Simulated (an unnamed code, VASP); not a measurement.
## CdS in VASP and in the unnamed code

```
CELL_PARAMETERS angstrom
0.00000 2.85657 2.85657
2.85657 0.00000 2.85657
2.85657 2.85657 0.00000
ATOMIC_POSITIONS crystal
Cd 0.00000 0.00000 0.00000
S 0.50000 0.50000 0.50000
```

Change from the starting cell: hydrostatic strain +4.8%.

Alike in both runs: task single point; functional HSE06; k mesh 6 × 6 × 6; no spin polarisation.

|  | VASP | unnamed code |
| --- | --- | --- |
| version | VASP 6.6.1 | unnamed code |
| potentials or method | VASP PAW PBE potentials, release 64 (Cd, S) | plane waves, PAW |
| plane-wave cutoff (eV) | 520 | 420 |
| occupations | gaussian, width 0.01 eV | fixed |
| valence electrons in the cell | 18 | 26 |

The unnamed code gave:

```
gap on the k mesh at the Fermi level (eV) : 1.17
pressure (GPa)                            : -8.2
```

Which values does VASP return?

gap on the k mesh at the Fermi level (eV): 1.15; pressure (GPa): -8.0.

VASP's potentials hold 18 valence electrons a cell and the unnamed code's 26, so a difference there can come from the potentials and not from the codes. The unnamed code's warnings: stress exchange threshold loose, stress scf threshold loose.
